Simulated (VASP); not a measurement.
# VNO in VASP: a series of runs

VNO is run at these levels: PBE; tasks: single point.

Everything below comes from runs of VASP 6.6.1. Logs are shortened: lines on timing, memory, paths and dates and some standing lists are left out, and cuts for length are marked.

## Step 1: The cell of the first run

The cell holds a sheet with vacuum, 3 atoms: a = 3.115 Å, b = 2.995 Å, c = 28.942 Å, α = 90.00°, β = 90.00°, γ = 90.00°.

## Step 2: Single point, PBE

Contents of INCAR:

```
SYSTEM = VNO
ALGO     = Normal         ! electronic algorithm
DIPOL    = 0.5 0.5 0.293
EDIFF    = 1E-7           ! SCF threshold, eV
ENCUT    = 520            ! plane-wave cutoff, eV
GGA      = PE             ! functional
IDIPOL   = 3            
ISIF     = 2              ! what is computed and relaxed
ISMEAR   = 0              ! smearing method
LASPH    = .True.         ! aspherical terms in the spheres
LCHARG   = .False.        ! write CHGCAR
LDIPOL   = .True.       
LREAL    = .False.        ! projectors in reciprocal space
LWAVE    = .False.        ! write WAVECAR
NBANDS   = 19             ! bands
NELM     = 100            ! most SCF steps
PREC     = Accurate       ! precision mode
SIGMA    = 0.02           ! smearing width, eV
```

Contents of KPOINTS:

```
k-points
0
Gamma
  10 10 1
  0 0 0
```

Contents of POSCAR:

```
VNO
1.0
    3.1150618835      0.0025386845      0.0000000000
   -0.0024440379      2.9950192720      0.0000000000
    0.0000000000      0.0000000000     28.9423300000
V N O
1 1 1
Direct
    0.1622653867      0.1677677167      0.2930489240
    0.1622653867      0.6677677167      0.3252364883
    0.6622653867      0.1677677167      0.2618105177
```

Potentials or basis: VASP PAW PBE potentials, release 64 (V_sv, N, O).

Run with:

```sh
cat potpaw_PBE.64/V_sv/POTCAR potpaw_PBE.64/N/POTCAR potpaw_PBE.64/O/POTCAR > POTCAR
mpirun -np 1 vasp_std > vasp.out
```

OUTCAR:

```text
SYSTEM = VNO
   EDIFF = 1E-7
   ENCUT = 520
   GGA = PE
   ISIF = 2
   ISMEAR = 0
   LASPH = .True.
   LREAL = .False.
   NELM = 100
   PREC = Accurate

 ion  position               nearest neighbor table
   1  0.162  0.168  0.293-   2 1.76   2 1.76   3 1.80   3 1.80
   2  0.162  0.668  0.325-   1 1.76   1 1.76
   3  0.662  0.168  0.262-   1 1.80   1 1.80

  LATTYP: Found a simple orthorhombic cell.
 ALAT       =     2.9950202692
 B/A-ratio  =     1.0400807467
 C/A-ratio  =     9.6634838494

  Lattice vectors:

 A1 = (   0.0024440379,  -2.9950192720,   0.0000000000)
 A2 = (   3.1150618835,   0.0025386845,   0.0000000000)
 A3 = (   0.0000000000,   0.0000000000,  28.9423300000)

Analysis of symmetry for initial positions (statically):
=====================================================================
 Subroutine PRICEL returns:
 Original cell was already a primitive cell.

 Routine SETGRP: Setting up the symmetry group for a
 simple orthorhombic supercell.

 Subroutine GETGRP returns: Found  4 space group operations
 (whereof  1 operations were pure point group operations)
 out of a pool of  8 trial point group operations.

The static configuration has the point symmetry C_1 .
 The point group associated with its full space group is C_2v.

Analysis of symmetry for dynamics (positions and initial velocities):
=====================================================================
 Subroutine PRICEL returns:
 Original cell was already a primitive cell.

 Routine SETGRP: Setting up the symmetry group for a
 simple orthorhombic supercell.

 Subroutine GETGRP returns: Found  4 space group operations
 (whereof  1 operations were pure point group operations)
 out of a pool of  8 trial point group operations.

The dynamic configuration has the point symmetry C_1 .
 The point group associated with its full space group is C_2v.

 Subroutine INISYM returns: Found  4 space group operations
 (whereof  1 operations are pure point group operations),
 and found     1 'primitive' translations

----------------------------------------------------------------------------------------

                                     Primitive cell

  volume of cell :     270.0226

  direct lattice vectors                    reciprocal lattice vectors
     3.115061884  0.002538684  0.000000000     0.321020696  0.000261964  0.000000000
    -0.002444038  2.995019272  0.000000000    -0.000272109  0.333887446  0.000000000
     0.000000000  0.000000000 28.942330000     0.000000000  0.000000000  0.034551468

  length of vectors
     3.115062918  2.995020269 28.942330000     0.321020803  0.333887557  0.034551468

  position of ions in fractional coordinates (direct lattice)
     0.162265387  0.167767717  0.293048924
     0.162265387  0.667767717  0.325236488
     0.662265387  0.167767717  0.261810518

  ion indices of the primitive-cell ions
   primitive index   ion index
                 1           1
                 2           2
                 3           3

----------------------------------------------------------------------------------------

 KPOINTS: k-points

Automatic generation of k-mesh.
 Grid dimensions read from file:
 generate k-points for:   10   10    1

 Generating k-lattice:

  Cartesian coordinates                     Fractional coordinates (reciprocal lattice)
     0.032102070  0.000026196  0.000000000     0.100000000  0.000000000  0.000000000
    -0.000027211  0.033388745  0.000000000     0.000000000  0.100000000  0.000000000
     0.000000000  0.000000000  0.034551468     0.000000000  0.000000000  1.000000000

  Length of vectors
     0.032102080  0.033388756  0.034551468

  Shift w.r.t. Gamma in fractional coordinates (k-lattice)
     0.000000000  0.000000000  0.000000000

 Subroutine IBZKPT returns following result:
 ===========================================

 Found     36 irreducible k-points:

 Following reciprocal coordinates:
            Coordinates               Weight
  0.000000  0.000000  0.000000      1.000000
  0.100000  0.000000  0.000000      2.000000
  0.200000  0.000000  0.000000      2.000000
  0.300000  0.000000  0.000000      2.000000
  0.400000  0.000000  0.000000      2.000000
  0.500000  0.000000  0.000000      1.000000
[... 16 lines left out ...]
  0.400000  0.300000  0.000000      4.000000
  0.500000  0.300000  0.000000      2.000000
 [... further k-points ...]
   k-points           NKPTS =     36   k-points in BZ     NKDIM =     36   number of bands    NBANDS=     19
   number of dos      NEDOS =    301   number of ions     NIONS =      3
   total plane-waves  NPLWV = 124416
   dimension x,y,z NGX =    24 NGY =   24 NGZ =  216
   dimension x,y,z NGXF=    48 NGYF=   48 NGZF=  432
   ions per type =               1   1   1
   NGX,Y,Z   is equivalent  to a cutoff of  12.81, 13.32, 12.41 a.u.
   NGXF,Y,Z  is equivalent  to a cutoff of  25.62, 26.64, 24.81 a.u.
 SYSTEM =  VNO
   PREC   = accura    normal or accurate (medium, high low for compatibility)
   ISTART =      0    job   : 0-new  1-cont  2-samecut
   ICHARG =      2    charge: 1-file 2-atom 10-const
   ISPIN  =      1    spin polarized calculation?
   LNONCOLLINEAR =      F non collinear calculations
   LSORBIT =      F    spin-orbit coupling
   LASPH  =      T    aspherical Exc in radial PAW
   ENCUT  =  520.0 eV  38.22 Ry    6.18 a.u.   5.79  5.57 53.81*2*pi/ulx,y,z
   NELM   =    100;   NELMIN=  2; NELMDL= -5     # of ELM steps
   EDIFF  = 0.1E-06   stopping-criterion for ELM
   LREAL  =      F    real-space projection
   EDIFFG = 0.1E-05   stopping-criterion for IOM
   NSW    =      0    number of steps for IOM
   IBRION =     -1    ionic relax: 0-MD 1-quasi-New 2-CG
   NFREE  =      0    steps in history (QN), initial steepest desc. (CG)
   ISIF   =      2    stress and relaxation
   ISYM   =      2    0-nonsym 1-usesym 2-fastsym
   POTIM  = 0.5000    time-step for ionic-motion
   TEBEG  =    0.0;   TEEND  =   0.0 temperature during run
   PSTRESS=    0.0 pullay stress
   NELECT =      24.0000    total number of electrons
   NUPDOWN=      -1.0000    fix difference up-down
   EMIN   =  10.00;   EMAX   =-10.00  energy-range for DOS
   EFERMI =   0.00;   METHOD = LEGACY
   ISMEAR =     0;   SIGMA  =   0.02  broadening in eV -4-tet -1-fermi 0-gaus
   EFERMI_NEDOS =   21; number of points for ismear=-14 and -15
   IALGO  =     38    algorithm
   IMIX   =      4    mixing-type and parameters
     AMIX     =   0.40;   BMIX     =  1.00
     AMIX_MAG =   1.60;   BMIX_MAG =  1.00
  volume/ion in A,a.u.               =      90.01       607.40
  Fermi-wavevector in a.u.,A,eV,Ry     =   0.730598  1.380630  7.262431  0.533774
  Thomas-Fermi vector in A             =   1.822608
   LORBIT       =      0    0 simple, 1 ext, 2 COOP (PROOUT), +10 PAW based schemes
   GGA     = PE    functional components
   LHFCALC =     F    Hartree Fock is set to
   AEXX    =    0.0000 exact exchange contribution
   IVDW    =     0    specifies the selected vdW correction
   LEPSILON=     F    determine dielectric tensor
   LRPA    =     F    only Hartree local field effects (RPA)
 non-spin polarized calculation
 Gauss-broadening in eV      SIGMA  =   0.02
  energy-cutoff  :      520.00
  volume of cell :      270.02
 maximum number of plane-waves:      7332
 NGX is ok and might be reduce to    24

 dipolmoment           0.000000      0.000000     -0.002794 electrons x Angstroem

 number of electron      24.0000002 magnetization

 dipolmoment           0.000000      0.000000      0.050333 electrons x Angstroem

 Free energy of the ion-electron system (eV)
  ---------------------------------------------------
  ext. energy  EPLUGINS =         0.00000000
  ---------------------------------------------------
  free energy    TOTEN  =       -25.90202948 eV

  energy without entropy =      -25.90202948  energy(sigma->0) =      -25.90202948

 E-fermi :  -5.2714     XC(G=0):  -1.7923

 val. band max:       -5.4124840652   @ k =   0.4000   0.5000   0.0000
 cond. band min:      -4.5859535758   @ k =   0.5000   0.5000   0.0000
 fundamental gap:      0.8265304894
 Fermi energy:        -5.2714387170

 k-point     1 :       0.0000    0.0000    0.0000
  band No.  band energies     occupation
      1     -70.0383      2.00000
      2     -44.0059      2.00000
      3     -43.9293      2.00000
      4     -43.6996      2.00000
      5     -23.5654      2.00000
      6     -18.4094      2.00000
[... 11 lines left out ...]
     18       0.9833      0.00000
     19       1.0256      0.00000

 k-point     2 :       0.1000    0.0000    0.0000
  band No.  band energies     occupation
      1     -70.0371      2.00000
      2     -44.0063      2.00000
      3     -43.9458      2.00000
      4     -43.6986      2.00000
      5     -23.5177      2.00000
      6     -18.3812      2.00000
[... 11 lines left out ...]
     18       0.9498      0.00000
     19       1.1945      0.00000

 k-point     3 :       0.2000    0.0000    0.0000
  band No.  band energies     occupation
      1     -70.0338      2.00000
      2     -44.0184      2.00000
      3     -43.9773      2.00000
      4     -43.6960      2.00000
      5     -23.3942      2.00000
      6     -18.3043      2.00000
[... 11 lines left out ...]
     18       0.8563      0.00000
     19       1.6837      0.00000

 k-point     4 :       0.3000    0.0000    0.0000
  band No.  band energies     occupation
      1     -70.0299      2.00000
      2     -44.0658      2.00000
      3     -43.9834      2.00000
      4     -43.6927      2.00000
      5     -23.2444      2.00000
      6     -18.2025      2.00000
[... 11 lines left out ...]
     18       1.5027      0.00000
     19       2.4745      0.00000

 k-point     5 :       0.4000    0.0000    0.0000
  band No.  band energies     occupation
      1     -70.0266      2.00000
      2     -44.1110      2.00000
      3     -43.9810      2.00000
      4     -43.6901      2.00000
      5     -23.1257      2.00000
      6     -18.1140      2.00000
[... 11 lines left out ...]
     18       2.5577      0.00000
     19       3.5611      0.00000
[... 334 lines left out ...]
      2     -44.0053      2.00000
      3     -43.9648      2.00000
      4     -43.8532      2.00000
      5     -23.2223      2.00000
      6     -17.8219      2.00000
[... 11 lines left out ...]
     18       2.2353      0.00000
     19       3.2040      0.00000

 k-point    22 :       0.3000    0.3000    0.0000
  band No.  band energies     occupation
      1     -70.0171      2.00000
      2     -44.0528      2.00000
      3     -43.9700      2.00000
      4     -43.8491      2.00000
      5     -23.0830      2.00000
      6     -17.7143      2.00000
[... 11 lines left out ...]
     18       2.9217      0.00000
     19       3.9491      0.00000

 k-point    23 :       0.4000    0.3000    0.0000
  band No.  band energies     occupation
      1     -70.0139      2.00000
      2     -44.0974      2.00000
      3     -43.9676      2.00000
      4     -43.8458      2.00000
      5     -22.9729      2.00000
      6     -17.6218      2.00000
[... 11 lines left out ...]
     18       3.8596      0.00000
     19       4.8947      0.00000

 k-point    24 :       0.5000    0.3000    0.0000
  band No.  band energies     occupation
      1     -70.0127      2.00000
      2     -44.1147      2.00000
      3     -43.9664      2.00000
      4     -43.8445      2.00000
      5     -22.9315      2.00000
      6     -17.5850      2.00000
[... 11 lines left out ...]
     18       4.6674      0.00000
     19       5.4065      0.00000

 [... further k-points ...]

------------------------ aborting loop because EDIFF is reached ----------------------------------------

 vacuum level on the upper side and lower side of the slab       (xc-potential included)         0.472        -0.486

  FORCE on cell =-STRESS in cart. coord.  units (eV):
  Direction    XX          YY          ZZ          XY          YZ          ZX
  --------------------------------------------------------------------------------------
  -------------------------------------------------------------------------------------
  Total        0.2571131      0.1652012      0.1060084      0.0000747      0.0000000      0.0000000
  in kB        1.5255787      0.9802204      0.6290004      0.0004434      0.0000000      0.0000000
  external PRESSURE =       1.0449332 kB  Pullay stress =       0.0000000 kB

 VOLUME and BASIS-vectors are now :
 -----------------------------------------------------------------------------
  energy-cutoff  :      520.00
  volume of cell :      270.02
      direct lattice vectors                 reciprocal lattice vectors
     3.115061884  0.002538684  0.000000000     0.321020696  0.000261964  0.000000000
    -0.002444038  2.995019272  0.000000000    -0.000272109  0.333887446  0.000000000
     0.000000000  0.000000000 28.942330000     0.000000000  0.000000000  0.034551468

 POSITION                                       TOTAL-FORCE (eV/Angst)
 -----------------------------------------------------------------------------------
      0.50506      0.50288      8.48152         0.000000      0.000000      0.006385
      0.50383      2.00039      9.41310         0.000000      0.000000      0.077593
      2.06259      0.50415      7.57741        -0.000000      0.000000     -0.083979
 -----------------------------------------------------------------------------------
    total drift:                               -0.000039      0.000007     -0.000243

  FREE ENERGIE OF THE ION-ELECTRON SYSTEM (eV)
  ---------------------------------------------------
  free  energy   TOTEN  =       -25.9020294782 eV

  energy  without entropy=      -25.9020294782  energy(sigma->0) =      -25.90202948

 vacuum level on the upper side and lower side of the slab         1.879         0.902
```

Run time: 15 min. Hardware: 1 thread of AMD EPYC 7R13, shared host; peak memory 0.44 GiB.

Results:

```yaml
Free_energy: -25.9020 eV
Largest_force: 0.084 eV/Å
Band_gap_on_the_k_mesh: 0.83 eV
```

Forces in eV/Å, atoms in the order of the input:
```
V    0.000  0.000  0.006
N    0.000  0.000  0.078
O    0.000  0.000 -0.084
```

## Step 3: Single point, PBE

This run uses another cell than the first one.

Contents of INCAR:

```
SYSTEM = VNO
ALGO     = Normal         ! electronic algorithm
DIPOL    = 0.5 0.5 0.293
EDIFF    = 1E-6           ! SCF threshold, eV
ENCUT    = 520            ! plane-wave cutoff, eV
GGA      = PE             ! functional
IDIPOL   = 3            
ISIF     = 2              ! what is computed and relaxed
ISMEAR   = 0              ! smearing method
LASPH    = .TRUE.         ! aspherical terms in the spheres
LCHARG   = .TRUE.         ! write CHGCAR
LDIPOL   = .TRUE.       
LELF     = .TRUE.         ! ELF
LREAL    = .FALSE.        ! projectors in reciprocal space
LVACPOTAV= .TRUE.       
LVHAR    = .TRUE.       
LWAVE    = .FALSE.        ! write WAVECAR
NBANDS   = 19             ! bands
NELM     = 100            ! most SCF steps
PREC     = Accurate       ! precision mode
SIGMA    = 0.02           ! smearing width, eV
```

Contents of KPOINTS:

```
k-points
0
G
  10 10 1
  0 0 0
```

Contents of POSCAR:

```
VNO
1.0
    3.1137970917      0.0025307348      0.0000000000
   -0.0024331858      2.9735423003      0.0000000000
    0.0000000000      0.0000000000     28.9423300000
V N O
1 1 1
Direct
    0.1622654946      0.1677677142      0.2928228465
    0.1622655319      0.6677663504      0.3256951921
    0.6622651335      0.1677690854      0.2615778914
```

Potentials or basis: VASP PAW PBE potentials, release 64 (V_sv, N, O).

Run with:

```sh
cat potpaw_PBE.64/V_sv/POTCAR potpaw_PBE.64/N/POTCAR potpaw_PBE.64/O/POTCAR > POTCAR
mpirun -np 1 vasp_std > vasp.out
```

OUTCAR:

```text
SYSTEM = VNO
   EDIFF = 1E-6
   ENCUT = 520
   GGA = PE
   ISIF = 2
   ISMEAR = 0
   LASPH = .TRUE.
   LREAL = .FALSE.
   NELM = 100
   PREC = Accurate

 ion  position               nearest neighbor table
   1  0.162  0.168  0.293-   2 1.77   2 1.77   3 1.80   3 1.80
   2  0.162  0.668  0.326-   1 1.77   1 1.77
   3  0.662  0.168  0.262-   1 1.80   1 1.80

  LATTYP: Found a simple orthorhombic cell.
 ALAT       =     2.9735432958
 B/A-ratio  =     1.0471675743
 C/A-ratio  =     9.7332801714

  Lattice vectors:

[... 720 lines left out ...]
     19       5.4540      0.00000

 [... further k-points ...]
[... 5 lines left out ...]
  --------------------------------------------------------------------------------------
  -------------------------------------------------------------------------------------
  Total        0.3131713      0.2958889     -0.0240761      0.0000124      0.0000000      0.0000000
  in kB        1.8723812      1.7690536     -0.1439455      0.0000742      0.0000000      0.0000000
  external PRESSURE =       1.1658298 kB  Pullay stress =       0.0000000 kB

 VOLUME and BASIS-vectors are now :
 -----------------------------------------------------------------------------
  energy-cutoff  :      520.00
  volume of cell :      267.98
      direct lattice vectors                 reciprocal lattice vectors
     3.113797092  0.002530735  0.000000000     0.321151092  0.000262791  0.000000000
    -0.002433186  2.973542300  0.000000000    -0.000273327  0.336299011  0.000000000
     0.000000000  0.000000000 28.942330000     0.000000000  0.000000000  0.034551468

 POSITION                                       TOTAL-FORCE (eV/Angst)
 -----------------------------------------------------------------------------------
      0.50485      0.49928      8.47498         0.000000      0.000000      0.158068
      0.50364      1.98604      9.42638         0.000000      0.000000     -0.067428
      2.06175      0.50054      7.57067        -0.000000      0.000000     -0.090640
 -----------------------------------------------------------------------------------
    total drift:                                0.000837     -0.004305     -0.000118

  FREE ENERGIE OF THE ION-ELECTRON SYSTEM (eV)
  ---------------------------------------------------
  free  energy   TOTEN  =       -25.9000249985 eV

  energy  without entropy=      -25.9000249985  energy(sigma->0) =      -25.90002500

 vacuum level on the upper side and lower side of the slab         1.924         0.897
```

Wall time 14 min (1 thread of AMD EPYC 7R13, shared host); peak memory 0.44 GiB.

What came out:

```yaml
Free_energy: -25.9000 eV
Largest_force: 0.158 eV/Å
Band_gap_on_the_k_mesh: 0.85 eV
```

Forces on the atoms (eV/Å):
```
V    0.000  0.000  0.158
N    0.000  0.000 -0.067
O    0.000  0.000 -0.091
```

Levels at points of the mesh, in eV from the valence-band top:
```csv
k point,band 9,band 10,band 11,band 12,band 13,band 14,band 15,band 16
"(0.00, 0.00, 0.00)",-3.52,-3.47,-1.60,-0.12,1.24,2.80,4.85,5.28
"(0.50, 0.00, 0.00)",-3.20,-3.01,-2.78,-2.10,1.09,2.53,3.02,5.55
"(0.00, 0.50, 0.00)",-4.23,-2.69,-1.80,-0.25,1.31,2.68,3.84,4.18
"(0.50, 0.50, 0.00)",-2.60,-2.35,-1.22,0.00,0.85,1.08,1.48,3.45
```
